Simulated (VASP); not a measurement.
# H18SO8 in VASP: a series of runs

The runs below take H18SO8 through single point, with LDA.

Program: VASP 6.6.1. These are calculated values, not measurements. Logs are shortened: lines on timing, memory, paths and dates and some standing lists are left out, and cuts for length are marked.

## (1) The cell of the first run

The cell holds a disordered packing, 27 atoms: a = 6.694 Å, b = 6.694 Å, c = 6.694 Å, α = 90.00°, β = 90.00°, γ = 90.00°.

## (2) Single point, LDA

INCAR

```
ALGO = Normal
EDIFF = 1E-6
ENCUT = 520
ISIF = 2
ISMEAR = -1
LASPH = T
LCHARG = T
LELF = T
LREAL = Auto
LVHAR = T
LWAVE = F
NBANDS = 55
NELM = 100
PREC = Accurate
SIGMA = 0.05
```

KPOINTS

```
k-points
0
Gamma
  1 1 1
```

POSCAR

```
H18SO8
1.0
    6.6943300000      0.0000000000      0.0000000000
    0.0000000000      6.6943300000      0.0000000000
    0.0000000000      0.0000000000      6.6943300000
O H S
8 18 1
Direct
    0.2798086502      0.3543823976      0.7487228989
    0.6065944412      0.3137958412      0.0156702340
    0.5024298201      0.8438024080      0.1885688479
    0.8963413054      0.9175474829      0.3076358789
    0.1728993846      0.0339744497      1.0049968469
    0.9698755400      0.7345241207      0.8612321306
   -0.0524520315      0.4393802130      0.1360889814
    1.0501723625      0.6119999985      0.4941536895
    0.3775201895      0.2875630613      0.6620831673
    0.2075547316      0.4504799475      0.6606938182
    0.5010104919      0.3964606737     -0.0438551892
    0.6235632219      0.2024532307     -0.0813036933
    0.4540488208      0.8062581166      0.3215369206
    0.3941963394      0.9281226802      0.1306885282
    0.7572609406      0.9020465026      0.2549169487
    0.9791751450      0.9771211617      0.2013147945
    0.1981769457      0.1423614394      0.9061910979
    0.0995890604     -0.0798599331      0.9324525093
    0.9942166179      0.6701961712      0.7263447870
    0.9657602287      0.6254395947      0.9658138912
   -0.1936452866      0.3933027193      0.0973243119
    0.0335393249      0.3252193527      0.1042671021
    1.0005985512      0.7413979207      0.4281316843
    1.0043401418      0.5163112241      0.3887509849
    0.7556908002     -0.1391138231      0.7836464816
    0.4604948556     -0.1020439555      0.8225863163
    0.5987017068     -0.0353946961      0.6880549306
```

Potentials or basis: VASP PAW LDA potentials, release 64 (O, H, S).

Command:

```console
$ cat potpaw_LDA.64/O/POTCAR potpaw_LDA.64/H/POTCAR potpaw_LDA.64/S/POTCAR > POTCAR
$ mpirun -np 1 vasp_gam > vasp.out
```

OUTCAR:

```text
EDIFF = 1E-6
   ENCUT = 520
   ISIF = 2
   ISMEAR = -1
   LASPH = T
   LREAL = Auto
   NELM = 100
   PREC = Accurate

 ion  position               nearest neighbor table
   1  0.280  0.354  0.749-   9 0.98  10 1.00
   2  0.607  0.314  0.016-  11 0.98  12 0.99
   3  0.502  0.844  0.189-  13 0.98  14 1.00
   4  0.896  0.918  0.308-  16 0.99  15 1.00
   5  0.173  0.034  0.005-  17 1.00  18 1.03
   6  0.970  0.735  0.861-  20 1.01  19 1.01
   7  0.948  0.439  0.136-  22 0.98  21 1.03
   8  0.050  0.612  0.494-  24 1.00  23 1.03
   9  0.378  0.288  0.662-   1 0.98
  10  0.208  0.450  0.661-   1 1.00
  11  0.501  0.396  0.956-   2 0.98
  12  0.624  0.202  0.919-   2 0.99
  13  0.454  0.806  0.322-   3 0.98
  14  0.394  0.928  0.131-   3 1.00
[... 10 lines left out ...]
  25  0.756  0.861  0.784-  27 1.41
  26  0.460  0.898  0.823-  27 1.37
  27  0.599  0.965  0.688-  26 1.37  25 1.41

  LATTYP: Found a simple cubic cell.
 ALAT       =     6.6943300000

  Lattice vectors:

 A1 = (   6.6943300000,   0.0000000000,   0.0000000000)
 A2 = (   0.0000000000,   6.6943300000,   0.0000000000)
 A3 = (   0.0000000000,   0.0000000000,   6.6943300000)

Analysis of symmetry for initial positions (statically):
=====================================================================
 Subroutine PRICEL returns:
 Original cell was already a primitive cell.

 Routine SETGRP: Setting up the symmetry group for a
 simple cubic supercell.

 Subroutine GETGRP returns: Found  1 space group operations
 (whereof  1 operations were pure point group operations)
 out of a pool of 48 trial point group operations.

The static configuration has the point symmetry C_1 .

Analysis of symmetry for dynamics (positions and initial velocities):
=====================================================================
 Subroutine PRICEL returns:
 Original cell was already a primitive cell.

 Routine SETGRP: Setting up the symmetry group for a
 simple cubic supercell.

 Subroutine GETGRP returns: Found  1 space group operations
 (whereof  1 operations were pure point group operations)
 out of a pool of 48 trial point group operations.

The dynamic configuration has the point symmetry C_1 .

 Subroutine INISYM returns: Found  1 space group operations
 (whereof  1 operations are pure point group operations),
 and found     1 'primitive' translations

----------------------------------------------------------------------------------------

                                     Primitive cell

  volume of cell :     300.0001

  direct lattice vectors                    reciprocal lattice vectors
     6.694330000  0.000000000  0.000000000     0.149380147  0.000000000  0.000000000
     0.000000000  6.694330000  0.000000000     0.000000000  0.149380147  0.000000000
     0.000000000  0.000000000  6.694330000     0.000000000  0.000000000  0.149380147

  length of vectors
     6.694330000  6.694330000  6.694330000     0.149380147  0.149380147  0.149380147

  position of ions in fractional coordinates (direct lattice)
     0.279808650  0.354382398  0.748722899
     0.606594441  0.313795841  0.015670234
     0.502429820  0.843802408  0.188568848
     0.896341305  0.917547483  0.307635879
     0.172899385  0.033974450  0.004996847
     0.969875540  0.734524121  0.861232131
[... 19 lines left out ...]
     0.460494856  0.897956044  0.822586316
     0.598701707  0.964605304  0.688054931

  ion indices of the primitive-cell ions
   primitive index   ion index
                 1           1
                 2           2
                 3           3
                 4           4
                 5           5
                 6           6
[... 19 lines left out ...]
                26          26
                27          27

----------------------------------------------------------------------------------------

 KPOINTS: k-points

Automatic generation of k-mesh.
 Grid dimensions read from file:
 generate k-points for:    1    1    1

 Generating k-lattice:

  Cartesian coordinates                     Fractional coordinates (reciprocal lattice)
     0.149380147  0.000000000  0.000000000     1.000000000  0.000000000  0.000000000
     0.000000000  0.149380147  0.000000000     0.000000000  1.000000000  0.000000000
     0.000000000  0.000000000  0.149380147     0.000000000  0.000000000  1.000000000

  Length of vectors
     0.149380147  0.149380147  0.149380147

  Shift w.r.t. Gamma in fractional coordinates (k-lattice)
     0.000000000  0.000000000  0.000000000

 Subroutine IBZKPT returns following result:
 ===========================================

 Found      1 irreducible k-points:

 Following reciprocal coordinates:
            Coordinates               Weight
  0.000000  0.000000  0.000000      1.000000
   k-points           NKPTS =      1   k-points in BZ     NKDIM =      1   number of bands    NBANDS=     55
   number of dos      NEDOS =    301   number of ions     NIONS =     27
   total plane-waves  NPLWV = 125000
   dimension x,y,z NGX =    50 NGY =   50 NGZ =   50
   dimension x,y,z NGXF=   100 NGYF=  100 NGZF=  100
   ions per type =               8  18   1
   NGX,Y,Z   is equivalent  to a cutoff of  12.42, 12.42, 12.42 a.u.
   NGXF,Y,Z  is equivalent  to a cutoff of  24.83, 24.83, 24.83 a.u.
 SYSTEM =  unknown system
   PREC   = accura    normal or accurate (medium, high low for compatibility)
   ISTART =      0    job   : 0-new  1-cont  2-samecut
   ICHARG =      2    charge: 1-file 2-atom 10-const
   ISPIN  =      1    spin polarized calculation?
   LNONCOLLINEAR =      F non collinear calculations
   LSORBIT =      F    spin-orbit coupling
   LASPH  =      T    aspherical Exc in radial PAW
   ENCUT  =  520.0 eV  38.22 Ry    6.18 a.u.  12.45 12.45 12.45*2*pi/ulx,y,z
   NELM   =    100;   NELMIN=  2; NELMDL= -5     # of ELM steps
   EDIFF  = 0.1E-05   stopping-criterion for ELM
   LREAL  =      T    real-space projection
   EDIFFG = 0.1E-04   stopping-criterion for IOM
   NSW    =      0    number of steps for IOM
   IBRION =     -1    ionic relax: 0-MD 1-quasi-New 2-CG
   NFREE  =      0    steps in history (QN), initial steepest desc. (CG)
   ISIF   =      2    stress and relaxation
   ISYM   =      2    0-nonsym 1-usesym 2-fastsym
   POTIM  = 0.5000    time-step for ionic-motion
   TEBEG  =    0.0;   TEEND  =   0.0 temperature during run
   PSTRESS=    0.0 pullay stress
   NELECT =      72.0000    total number of electrons
   NUPDOWN=      -1.0000    fix difference up-down
   EMIN   =  10.00;   EMAX   =-10.00  energy-range for DOS
   EFERMI =   0.00;   METHOD = LEGACY
   ISMEAR =    -1;   SIGMA  =   0.05  broadening in eV -4-tet -1-fermi 0-gaus
   EFERMI_NEDOS =   21; number of points for ismear=-14 and -15
   IALGO  =     38    algorithm
   IMIX   =      4    mixing-type and parameters
     AMIX     =   0.40;   BMIX     =  1.00
     AMIX_MAG =   1.60;   BMIX_MAG =  1.00
  volume/ion in A,a.u.               =      11.11        74.98
  Fermi-wavevector in a.u.,A,eV,Ry     =   1.017369  1.922549 14.082573  1.035040
  Thomas-Fermi vector in A             =   2.150766
   LORBIT       =      0    0 simple, 1 ext, 2 COOP (PROOUT), +10 PAW based schemes
   GGA     = CA    functional components
   LHFCALC =     F    Hartree Fock is set to
   AEXX    =    0.0000 exact exchange contribution
   IVDW    =     0    specifies the selected vdW correction
   LEPSILON=     F    determine dielectric tensor
   LRPA    =     F    only Hartree local field effects (RPA)
 non-spin polarized calculation
  energy-cutoff  :      520.00
  volume of cell :      300.00
 maximum number of plane-waves:      4061
 NGX is ok and might be reduce to    50
   NGX = 25   NGY = 25   NGZ = 25

 number of electron      72.0000012 magnetization

 Free energy of the ion-electron system (eV)
  ---------------------------------------------------
  ext. energy  EPLUGINS =         0.00000000
  ---------------------------------------------------
  free energy    TOTEN  =      -136.76246297 eV

  energy without entropy =     -136.76246297  energy(sigma->0) =     -136.76246297

 E-fermi :  -2.0309     XC(G=0):  -7.1067

 val. band max:       -3.2815897671   @ k =   0.0000   0.0000   0.0000
 cond. band min:       0.8173245918   @ k =   0.0000   0.0000   0.0000
 fundamental gap:      4.0989143590
 Fermi energy:        -2.0308681644

 k-point     1 :       0.0000    0.0000    0.0000
  band No.  band energies     occupation
      1     -22.5128      2.00000
      2     -22.1723      2.00000
      3     -22.0008      2.00000
      4     -21.7243      2.00000
      5     -21.5985      2.00000
      6     -21.4335      2.00000
[... 40 lines left out ...]
     47       6.0205      0.00000
     48       6.1706      0.00000
 [bands above 48 left out]

------------------------ aborting loop because EDIFF is reached ----------------------------------------

  FORCE on cell =-STRESS in cart. coord.  units (eV):
  Direction    XX          YY          ZZ          XY          YZ          ZX
  --------------------------------------------------------------------------------------
  -------------------------------------------------------------------------------------
  Total       -3.3078912     -3.0383320     -3.7164847      0.5507770      1.2870852     -1.5140719
  in kB      -17.6660903    -16.2264850    -19.8482208      2.9414741      6.8737945     -8.0860370
  external PRESSURE =     -17.9135987 kB  Pullay stress =       0.0000000 kB

 VOLUME and BASIS-vectors are now :
 -----------------------------------------------------------------------------
  energy-cutoff  :      520.00
  volume of cell :      300.00
      direct lattice vectors                 reciprocal lattice vectors
     6.694330000  0.000000000  0.000000000     0.149380147  0.000000000  0.000000000
     0.000000000  6.694330000  0.000000000     0.000000000  0.149380147  0.000000000
     0.000000000  0.000000000  6.694330000     0.000000000  0.000000000  0.149380147

 POSITION                                       TOTAL-FORCE (eV/Angst)
 -----------------------------------------------------------------------------------
      1.87313      2.37235      5.01220         0.069770     -0.112902      0.012815
      4.06074      2.10065      0.10490         0.090819     -0.018212      0.073911
      3.36343      5.64869      1.26234        -0.015287     -0.069251      0.207918
      6.00040      6.14237      2.05942         0.000073     -0.044337      0.090595
      1.15745      0.22744      0.03345        -0.051862     -0.020795      0.002641
      6.49267      4.91715      5.76537        -0.029463      0.070389     -0.058161
[... 19 lines left out ...]
      3.08270      6.01121      5.50666         0.169791      0.035720     -0.140291
      4.00791      6.45739      4.60607         0.019180     -0.069479      0.245712
 -----------------------------------------------------------------------------------
    total drift:                               -0.004767     -0.015422     -0.006316

  FREE ENERGIE OF THE ION-ELECTRON SYSTEM (eV)
  ---------------------------------------------------
  free  energy   TOTEN  =      -136.7624629680 eV

  energy  without entropy=     -136.7624629680  energy(sigma->0) =     -136.76246297
```

Run time: 50 s. Hardware: 1 thread of Intel Xeon 8259CL, shared host; peak memory 0.25 GiB.

Results:

```yaml
Free_energy: -136.7625 eV
Pressure: -1.8 GPa
Largest_force: 0.256 eV/Å
```

Forces in eV/Å, atoms in the order of the input:
```
O    0.070 -0.113  0.013
O    0.091 -0.018  0.074
O   -0.015 -0.069  0.208
O    0.000 -0.044  0.091
O   -0.052 -0.021  0.003
O   -0.029  0.070 -0.058
O    0.003  0.147  0.018
O    0.013 -0.053  0.043
H    0.026 -0.019  0.023
H   -0.092  0.087 -0.048
H   -0.138  0.101 -0.053
H    0.019 -0.136 -0.079
H    0.054 -0.007 -0.119
H   -0.070  0.069 -0.042
H   -0.085 -0.026 -0.003
H    0.108  0.065 -0.035
H    0.042  0.096 -0.047
H    0.022 -0.026  0.037
H    0.011  0.002 -0.069
H   -0.024 -0.086  0.124
H   -0.125  0.001 -0.021
H    0.116 -0.115 -0.021
H   -0.018  0.139 -0.007
H    0.002 -0.080 -0.053
H   -0.114  0.071 -0.085
H    0.170  0.036 -0.140
S    0.019 -0.069  0.246
```

Stress tensor (GPa, compression positive):
```
-1.77  0.29 -0.81
 0.29 -1.62  0.69
-0.81  0.69 -1.98
```

Caveat: the k points lie up to 0.94 Å⁻¹ apart.

(Continued in part 2 of 3.)
